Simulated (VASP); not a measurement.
# Bi (Im-3m) in VASP: relaxation of cell and atoms with PBE

Aim: the relaxation of cell and atoms of Bi with PBE.

Program: VASP 6.6.1. These are calculated values, not measurements. Logs are shortened: lines on timing, memory, paths and dates and some standing lists are left out, and cuts for length are marked.

## Step 1: The cell of the first run

Symmetry: Im-3m, No. 229, cubic system. The conventional cell has a = 3.983 Å, b = 3.983 Å, c = 3.983 Å, α = 90.00°, β = 90.00°, γ = 90.00°. Within 4.5 Å of Bi (site symmetry m-3m) lie 14 Bi at 3.45 to 3.98 Å.

This isn't the form of Bi at room conditions, which is rhombohedral.

## Step 2: Relaxation of cell and atoms, PBE

Input file INCAR:

```
SYSTEM = Bi
  PREC = Accurate
  ENCUT = 600
  EDIFF = 1E-7
  ISMEAR = 0
  SIGMA = 0.1
  LREAL = .FALSE.
  LASPH = .TRUE.
  NELM = 80
  ALGO = Normal
  ISIF = 3
  LWAVE = .FALSE.
  LCHARG = .FALSE.
  GGA = PE
  IBRION = 2
  NSW = 80
  EDIFFG = -0.01
```

Input file KPOINTS:

```
regular mesh
0
G
  14 14 14
  0 0 0
```

Input file POSCAR:

```
Bi
1.0
   -1.9915584384      1.9915584384      1.9915584384
    1.9915584384     -1.9915584384      1.9915584384
    1.9915584384      1.9915584384     -1.9915584384
Bi
1
Direct
    0.0000000000      0.0000000000      0.0000000000
```

Potentials or basis: VASP PAW PBE potentials, release 64 (Bi_d).

Started as:

```bash
> cat potpaw_PBE.64/Bi_d/POTCAR > POTCAR
> mpirun -np 1 vasp_std > vasp.out
```

OUTCAR:

```text
SYSTEM = Bi
   PREC = Accurate
   ENCUT = 600
   EDIFF = 1E-7
   ISMEAR = 0
   LREAL = .FALSE.
   LASPH = .TRUE.
   NELM = 80
   ISIF = 3
   GGA = PE
   IBRION = 2
   NSW = 80
   EDIFFG = -0.01

 ion  position               nearest neighbor table
   1  0.000  0.000  0.000-

  LATTYP: Found a body centered cubic cell.
 ALAT       =     3.9831168768

  Lattice vectors:

 A1 = (  -1.9915584384,   1.9915584384,   1.9915584384)
 A2 = (   1.9915584384,  -1.9915584384,   1.9915584384)
 A3 = (   1.9915584384,   1.9915584384,  -1.9915584384)

Analysis of symmetry for initial positions (statically):
=====================================================================
 Subroutine PRICEL returns:
 Original cell was already a primitive cell.

 Routine SETGRP: Setting up the symmetry group for a
 body centered cubic supercell.

 Subroutine GETGRP returns: Found 48 space group operations
 (whereof 48 operations were pure point group operations)
 out of a pool of 48 trial point group operations.

The static configuration has the point symmetry O_h .

Analysis of symmetry for dynamics (positions and initial velocities):
=====================================================================
 Subroutine PRICEL returns:
 Original cell was already a primitive cell.

 Routine SETGRP: Setting up the symmetry group for a
 body centered cubic supercell.

 Subroutine GETGRP returns: Found 48 space group operations
 (whereof 48 operations were pure point group operations)
 out of a pool of 48 trial point group operations.

The dynamic configuration has the point symmetry O_h .

 Subroutine INISYM returns: Found 48 space group operations
 (whereof 48 operations are pure point group operations),
 and found     1 'primitive' translations

----------------------------------------------------------------------------------------

                                     Primitive cell

  volume of cell :      31.5965

  direct lattice vectors                    reciprocal lattice vectors
    -1.991558438  1.991558438  1.991558438     0.000000000  0.251059668  0.251059668
     1.991558438 -1.991558438  1.991558438     0.251059668  0.000000000  0.251059668
     1.991558438  1.991558438 -1.991558438     0.251059668  0.251059668  0.000000000

  length of vectors
     3.449480402  3.449480402  3.449480402     0.355051987  0.355051987  0.355051987

  position of ions in fractional coordinates (direct lattice)
     0.000000000  0.000000000  0.000000000

  ion indices of the primitive-cell ions
   primitive index   ion index
                 1           1

----------------------------------------------------------------------------------------

 KPOINTS: regular mesh

Automatic generation of k-mesh.
 Grid dimensions read from file:
 generate k-points for:   14   14   14

 Generating k-lattice:

  Cartesian coordinates                     Fractional coordinates (reciprocal lattice)
     0.000000000  0.017932833  0.017932833     0.071428571  0.000000000  0.000000000
     0.017932833  0.000000000  0.017932833     0.000000000  0.071428571  0.000000000
     0.017932833  0.017932833  0.000000000     0.000000000  0.000000000  0.071428571

  Length of vectors
     0.025360856  0.025360856  0.025360856

  Shift w.r.t. Gamma in fractional coordinates (k-lattice)
     0.000000000  0.000000000  0.000000000

 Subroutine IBZKPT returns following result:
 ===========================================

 Found    104 irreducible k-points:

 Following reciprocal coordinates:
            Coordinates               Weight
  0.000000  0.000000  0.000000      1.000000
  0.071429  0.000000  0.000000     12.000000
  0.142857  0.000000  0.000000     12.000000
  0.214286  0.000000  0.000000     12.000000
  0.285714  0.000000  0.000000     12.000000
  0.357143  0.000000  0.000000     12.000000
[... 16 lines left out ...]
  0.285714  0.285714  0.000000     24.000000
  0.357143  0.285714  0.000000     24.000000
 [... further k-points ...]
   k-points           NKPTS =    104   k-points in BZ     NKDIM =    104   number of bands    NBANDS=     11
   number of dos      NEDOS =    301   number of ions     NIONS =      1
   total plane-waves  NPLWV =  21952
   dimension x,y,z NGX =    28 NGY =   28 NGZ =   28
   dimension x,y,z NGXF=    56 NGYF=   56 NGZF=   56
   ions per type =               1
   NGX,Y,Z   is equivalent  to a cutoff of  13.49, 13.49, 13.49 a.u.
   NGXF,Y,Z  is equivalent  to a cutoff of  26.99, 26.99, 26.99 a.u.
 SYSTEM =  Bi
   PREC   = accura    normal or accurate (medium, high low for compatibility)
   ISTART =      0    job   : 0-new  1-cont  2-samecut
   ICHARG =      2    charge: 1-file 2-atom 10-const
   ISPIN  =      1    spin polarized calculation?
   LNONCOLLINEAR =      F non collinear calculations
   LSORBIT =      F    spin-orbit coupling
   LASPH  =      T    aspherical Exc in radial PAW
   ENCUT  =  600.0 eV  44.10 Ry    6.64 a.u.   6.89  6.89  6.89*2*pi/ulx,y,z
   NELM   =     80;   NELMIN=  2; NELMDL= -5     # of ELM steps
   EDIFF  = 0.1E-06   stopping-criterion for ELM
   LREAL  =      F    real-space projection
   EDIFFG = -.1E-01   stopping-criterion for IOM
   NSW    =     80    number of steps for IOM
   IBRION =      2    ionic relax: 0-MD 1-quasi-New 2-CG
   NFREE  =      1    steps in history (QN), initial steepest desc. (CG)
   ISIF   =      3    stress and relaxation
   ISYM   =      2    0-nonsym 1-usesym 2-fastsym
   POTIM  = 0.5000    time-step for ionic-motion
   TEBEG  =    0.0;   TEEND  =   0.0 temperature during run
   PSTRESS=    0.0 pullay stress
   NELECT =      15.0000    total number of electrons
   NUPDOWN=      -1.0000    fix difference up-down
   EMIN   =  10.00;   EMAX   =-10.00  energy-range for DOS
   EFERMI =   0.00;   METHOD = LEGACY
   ISMEAR =     0;   SIGMA  =   0.10  broadening in eV -4-tet -1-fermi 0-gaus
   EFERMI_NEDOS =   21; number of points for ismear=-14 and -15
   IALGO  =     38    algorithm
   IMIX   =      4    mixing-type and parameters
     AMIX     =   0.40;   BMIX     =  1.00
     AMIX_MAG =   1.60;   BMIX_MAG =  1.00
  volume/ion in A,a.u.               =      31.60       213.22
  Fermi-wavevector in a.u.,A,eV,Ry     =   1.277102  2.413373 22.190954  1.630989
  Thomas-Fermi vector in A             =   2.409720
   LORBIT       =      0    0 simple, 1 ext, 2 COOP (PROOUT), +10 PAW based schemes
   GGA     = PE    functional components
   LHFCALC =     F    Hartree Fock is set to
   AEXX    =    0.0000 exact exchange contribution
   IVDW    =     0    specifies the selected vdW correction
   LEPSILON=     F    determine dielectric tensor
   LRPA    =     F    only Hartree local field effects (RPA)
 conjugate gradient relaxation of ions
 non-spin polarized calculation
 Gauss-broadening in eV      SIGMA  =   0.10
  energy-cutoff  :      600.00
  volume of cell :       31.60
 maximum number of plane-waves:      1067
   NGX = 13   NGY = 13   NGZ = 13

--------------------------------------- Ionic step        1  -------------------------------------------

 number of electron      14.9999998 magnetization

 Free energy of the ion-electron system (eV)
  ---------------------------------------------------
  ext. energy  EPLUGINS =         0.00000000
  ---------------------------------------------------
  free energy    TOTEN  =        -3.75189240 eV

  energy without entropy =       -3.74653276  energy(sigma->0) =       -3.74921258

------------------------ aborting loop because EDIFF is reached ----------------------------------------

  FORCE on cell =-STRESS in cart. coord.  units (eV):
  Direction    XX          YY          ZZ          XY          YZ          ZX
  --------------------------------------------------------------------------------------
  -------------------------------------------------------------------------------------
  Total       -0.0214548     -0.0214548     -0.0214548      0.0000000     -0.0000000      0.0000000
  in kB       -1.0879192     -1.0879192     -1.0879192      0.0000000     -0.0000000      0.0000000
  external PRESSURE =      -1.0879192 kB  Pullay stress =       0.0000000 kB

 VOLUME and BASIS-vectors are now :
 -----------------------------------------------------------------------------
  energy-cutoff  :      600.00
  volume of cell :       31.60
      direct lattice vectors                 reciprocal lattice vectors
    -1.991558438  1.991558438  1.991558438     0.000000000  0.251059668  0.251059668
     1.991558438 -1.991558438  1.991558438     0.251059668  0.000000000  0.251059668
     1.991558438  1.991558438 -1.991558438     0.251059668  0.251059668  0.000000000
[... 36 lines left out ...]
 POSITION                                       TOTAL-FORCE (eV/Angst)
 -----------------------------------------------------------------------------------
      3.97899      0.00000      0.00000        -0.000000     -0.000000     -0.000000
 -----------------------------------------------------------------------------------
    total drift:                                0.000000     -0.000000     -0.000000

  FREE ENERGIE OF THE ION-ELECTRON SYSTEM (eV)
  ---------------------------------------------------
  free  energy   TOTEN  =        -3.7519099608 eV

  energy  without entropy=       -3.7465736022  energy(sigma->0) =       -3.74924178

--------------------------------------- Ionic step        3  -------------------------------------------

 number of electron      14.9999997 magnetization

 Free energy of the ion-electron system (eV)
  ---------------------------------------------------
  ext. energy  EPLUGINS =         0.00000000
  ---------------------------------------------------
  free energy    TOTEN  =        -3.75191529 eV

  energy without entropy =       -3.74657157  energy(sigma->0) =       -3.74924343

 E-fermi :   7.6902     XC(G=0): -10.2315

 val. band max:        7.6773640845   @ k =   0.2143   0.2143   0.1429
 cond. band min:       7.6903985641   @ k =  -0.3571   0.4286   0.2857
 fundamental gap:      0.0130344795
 Fermi energy:         7.6902402587

 k-point     1 :       0.0000    0.0000    0.0000
  band No.  band energies     occupation
      1     -15.2794      2.00000
      2     -15.2794      2.00000
      3     -15.2794      2.00000
      4     -15.1561      2.00000
      5     -15.1561      2.00000
      6      -5.6779      2.00000
      7      12.7779      0.00000
      8      12.7779      0.00000
      9      12.7779      0.00000
     10      16.7130      0.00000
     11      18.2266      0.00000

 k-point     2 :       0.0714    0.0000    0.0000
  band No.  band energies     occupation
      1     -15.2813      2.00000
      2     -15.2761      2.00000
      3     -15.2697      2.00000
      4     -15.1583      2.00000
      5     -15.1565      2.00000
      6      -5.5864      2.00000
      7      11.7953      0.00000
      8      12.4957      0.00000
      9      12.6967      0.00000
     10      17.0835      0.00000
     11      17.6985      0.00000
[... 295 lines left out ...]
 k-point    24 :       0.3571    0.2857    0.0000
  band No.  band energies     occupation
      1     -15.2858      2.00000
      2     -15.2059      2.00000
      3     -15.1878      2.00000
      4     -15.1506      2.00000
      5     -15.1275      2.00000
      6      -2.2565      2.00000
      7       4.0675      2.00000
      8       5.1150      2.00000
      9      10.0887      0.00000
     10      16.1887      0.00000
     11      18.1589      0.00000

 [... further k-points ...]
[... 5 lines left out ...]
  --------------------------------------------------------------------------------------
  -------------------------------------------------------------------------------------
  Total        0.0001606      0.0001606      0.0001606     -0.0000000     -0.0000000      0.0000000
  in kB        0.0081602      0.0081602      0.0081602     -0.0000000     -0.0000000      0.0000000
  external PRESSURE =       0.0081602 kB  Pullay stress =       0.0000000 kB

 VOLUME and BASIS-vectors are now :
 -----------------------------------------------------------------------------
  energy-cutoff  :      600.00
  volume of cell :       31.53
      direct lattice vectors                 reciprocal lattice vectors
    -1.990159597  1.990159597  1.990159597     0.000000000  0.251236132  0.251236132
     1.990159597 -1.990159597  1.990159597     0.251236132  0.000000000  0.251236132
     1.990159597  1.990159597 -1.990159597     0.251236132  0.251236132  0.000000000

 POSITION                                       TOTAL-FORCE (eV/Angst)
 -----------------------------------------------------------------------------------
      0.00000      0.00000      0.00000        -0.000000      0.000000      0.000000
 -----------------------------------------------------------------------------------
    total drift:                                0.000000     -0.000000     -0.000000

  FREE ENERGIE OF THE ION-ELECTRON SYSTEM (eV)
  ---------------------------------------------------
  free  energy   TOTEN  =        -3.7519152948 eV

  energy  without entropy=       -3.7465715727  energy(sigma->0) =       -3.74924343

 reached required accuracy - stopping structural energy minimisation
```

Run time: 88 s. Hardware: 1 thread of Intel Xeon 8259CL, shared host; peak memory 0.19 GiB.

What came out:

```
Free energy                           : -3.7519 eV
Relaxed volume                        : 31.53 Å³/atom
Relaxed cell                          : a = 3.447 Å, b = 3.447 Å, c = 3.447 Å, α = 109.47°, β = 109.47°, γ = 109.47°
Space group after relaxing (to 0.1 Å) : Im-3m (No. 229)
Energy gained by relaxing             : 0.0 meV/atom
Ionic steps                           : 3
Pressure after relaxing               : 0.0 GPa
Band gap on the k mesh                : zero (an odd number of electrons rules out a gap without spin polarisation)
```

Final structure:
```
CELL_PARAMETERS angstrom
-1.99016 1.99016 1.99016
1.99016 -1.99016 1.99016
1.99016 1.99016 -1.99016
ATOMIC_POSITIONS crystal
Bi 0.00000 0.00000 0.00000
```

Levels at points of the mesh, in eV from the Fermi level:
```tsv
k point	band 4	band 5	band 6	band 7	band 8	band 9	band 10	band 11
(0.00, 0.00, 0.00)	-22.85	-22.85	-13.37	5.09	5.09	5.09	9.02	10.54
(0.50, 0.00, 0.00)	-22.85	-22.77	-10.39	-4.93	1.61	3.48	5.98	7.59
(0.50, 0.50, 0.50)	-22.79	-22.79	-8.34	-1.71	-1.71	-1.71	3.61	3.61
```

Caveat: spin-orbit coupling is left out, which moves the levels of the heavy elements.
